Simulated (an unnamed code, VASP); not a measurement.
# Two plane-wave programs on RbCl

POSCAR

```
RbCl
1.0
    0.0000000000      3.3057264139      3.3057264139
    3.3057264139      0.0000000000      3.3057264139
    3.3057264139      3.3057264139      0.0000000000
Rb Cl
1 1
Direct
    0.0000000000      0.0000000000      0.0000000000
    0.5000000000      0.5000000000      0.5000000000
```

File INCAR.step1:

```
PREC     = Accurate       # precision mode
ENCUT    = 550            # plane-wave cutoff, eV
ISMEAR   = 0              # smearing method
SIGMA    = 0.01           # smearing width, eV
LREAL    = F              # projectors in reciprocal space
LASPH    = T              # aspherical terms in the spheres
NELM     = 120            # most SCF steps
NBANDS   = 15             # bands
GGA      = PE             # functional
ALGO     = Normal         # electronic algorithm
EDIFF    = 1E-5           # SCF threshold, eV
LWAVE    = T              # write WAVECAR
LCHARG   = F              # write CHGCAR
GGA_COMPAT= F
```

File INCAR.step2:

```
PREC     = Accurate       # precision mode
ENCUT    = 550            # plane-wave cutoff, eV
EDIFF    = 1E-6           # SCF threshold, eV
ISMEAR   = 0              # smearing method
SIGMA    = 0.01           # smearing width, eV
LREAL    = F              # projectors in reciprocal space
LASPH    = T              # aspherical terms in the spheres
NELM     = 120            # most SCF steps
ALGO     = Normal         # electronic algorithm
ISIF     = 2              # what is computed and relaxed
LWAVE    = F              # write WAVECAR
LCHARG   = F              # write CHGCAR
METAGGA  = R2SCAN         # meta-GGA
LMIXTAU  = T            
NBANDS   = 15             # bands
ISTART   = 1            
GGA_COMPAT= F
```

The input KPOINTS:

```
regular mesh
0
Gamma
  6 6 6
```

Input for the unnamed code:

```yaml
crystal:
  lattice:
    - [0.0, 3.3057264139, 3.3057264139]
    - [3.3057264139, 0.0, 3.3057264139]
    - [3.3057264139, 3.3057264139, 0.0]
  atoms:
    - { symbol: Rb, position: [0.0, 0.0, 0.0] }
    - { symbol: Cl, position: [0.5, 0.5, 0.5] }
kpoints:
  mp_grid: { grid: [6, 6, 6] }
hamiltonian:
  xc: r2scan
scf:
  occupations: { method: fixed }
output:
  optics:
    e_range: [0, 20]
    de: 0.05
    sigma: 0.1
    bands: { spectra_wanted_up_to: 20 }
```

Alike in both runs: task single point; functional r2SCAN; k mesh 6 × 6 × 6; no spin polarisation.

```csv
,VASP,unnamed code
version,VASP 6.6.1,unnamed code
potentials or method,"VASP PAW PBE potentials, release 64 (Rb_sv, Cl)","plane waves, PAW"
plane-wave cutoff (eV),550,500
occupations,"gaussian, width 0.01 eV",fixed
valence electrons in the cell,16,16
```

|  | VASP | unnamed code | unnamed code less VASP |
| --- | --- | --- | --- |
| gap on the k mesh at the Fermi level (eV) | 5.56 | 5.56 | 0.000 |

VASP's potentials were made for PBE, not for r2SCAN.

How long it took:

- unnamed code: 6.9 s of wall time on 4 threads of an Arm Neoverse V1, started by `dft run input.yaml --threads 4 --pin off --max-ram 3686MiB --backend cpu --events-out ev --progress --plain --runs-dir out`.

Each time is that of a single run on a host shared with other jobs, which can slow it. A time includes anything else that the run computed. The unnamed code was a development build.
